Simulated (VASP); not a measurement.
Write the native input for VASP 6.6.1 that does the following.

```yaml
Task: single point
Functional: PBE
Dispersion: D3(BJ)
Potentials_or_basis: VASP PAW PBE potentials, release 64 (Ga_d, P)
Cutoff: 400 eV
k_mesh: 9 × 9 × 1
Occupations: gaussian, width 0.05 eV
Spin: no spin polarisation
Dipole_correction: yes
Further_INCAR_settings: ALGO = Normal; EDIFF = 1e-06; NBANDS = 26; NELMDL = -8
```

The structure of GaP lies in POSCAR:

```
GaP
1.0
    3.8810979877      0.0000000000      0.0000000000
   -1.9405489939      3.3611294519      0.0000000000
    0.0000000000      0.0000000000     18.2908083458
Ga P
2 2
Direct
    0.3333333333      0.6666666667      0.2676428554
    1.3333333333     -0.3333333333      0.4729593237
    0.6666666667      0.3333333333      0.2460252119
    1.0000000000      0.0000000000      0.4513416803
```

One way to write it, as run:

INCAR

```
ALGO = Normal
DIPOL = 0.5 0.5 0.359
EDIFF = 1E-6
ENCUT = 400
GGA = PE
GGA_COMPAT = False
IDIPOL = 3
ISIF = 2
ISMEAR = 0
IVDW = 12
LASPH = True
LCHARG = False
LDIPOL = True
LREAL = False
LWAVE = False
NBANDS = 26
NELM = 120
NELMDL = -8
PREC = Accurate
SIGMA = 0.05
```

KPOINTS

```
k-points
0
Gamma
  9 9 1
```

Potentials or basis: VASP PAW PBE potentials, release 64 (Ga_d, P).

Run with:

```sh
$ cat potpaw_PBE.64/Ga_d/POTCAR potpaw_PBE.64/P/POTCAR > POTCAR
$ mpirun -np 1 vasp_std > vasp.out
```

It gave:

The largest force is 0.082 eV/Å. The band gap on the k mesh is 1.00 eV, direct and the dispersion energy per atom is -0.187 eV.

It took 110 s on 1 thread of Intel(R) Xeon(R) 6975P-C (Granite Rapids), with other jobs on the host, peak memory 0.31 GiB.
